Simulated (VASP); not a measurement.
Wanted: the native input for a VASP 6.6.1 run.

```
Task                   : relaxation of the atoms
Functional             : PBEsol
Dispersion             : D4
Potentials or basis    : VASP PAW PBE potentials, release 64 (Ga_d)
Cutoff                 : 520 eV
k mesh                 : 10 × 10 × 10
Occupations            : gaussian, width 0.01 eV
Spin                   : non-collinear spin, zero start, spin-orbit coupling
Starting moments       : [[0.0, 0.0, 0.0]] μB
Dipole correction      : no
Further INCAR settings : ALGO = Normal; EDIFF = 1e-07; IBRION = 2; EDIFFG = -0.01; NSW = 80
```

The structure of Ga lies in POSCAR:

```
Ga
1.0
   -1.3779660000      1.3435750000      2.2661730000
    1.4059100000     -1.4272010000      2.3330020000
    1.3769490000      1.4261830000     -2.3162640000
Ga
1
Direct
   -0.0002540000      0.0579050000      0.0054290000
```

This cell differs from its parent crystal: the cell strained at random.

The input as run:

INCAR

```
PREC = Accurate ; ENCUT = 520
EDIFF = 1E-7 ; ISMEAR = 0
SIGMA = 0.01 ; LREAL = F
LASPH = T ; NELM = 150
ALGO = Normal ; ISIF = 2
LWAVE = F ; LCHARG = F
MAGMOM = 0 0 0 ; LORBIT = 11
LSORBIT = T ; GGA_COMPAT = F
LORBMOM = T ; GGA = PS
IVDW = 13 ; IBRION = 2
NSW = 80 ; EDIFFG = -0.01
KPAR = 4
```

KPOINTS

```
regular mesh
0
Gamma
  10 10 10
```

Potentials or basis: VASP PAW PBE potentials, release 64 (Ga_d).

Launch:

```bash
$ cat potpaw_PBE.64/Ga_d/POTCAR > POTCAR
$ mpirun -np 4 vasp_ncl > vasp.out
```

It gave:

```yaml
Pressure_after_relaxing: -2.4 GPa
Net_moment: 0.00 μB per cell
Valence_electrons_inside_the_program's_atomic_spheres: Ga 11.57
Dispersion_energy_per_atom: -0.296 eV
```

Caveat: the cell differs from its parent crystal (the cell strained at random); the PAW data sets were made with another functional, which shifts forces and pressure a little.

It took 91 s on 4 MPI ranks on Intel(R) Xeon(R) Platinum 8259CL CPU @ 2.50GHz (Skylake/Cascade Lake) (shared host), peak memory 0.38 GiB a rank.
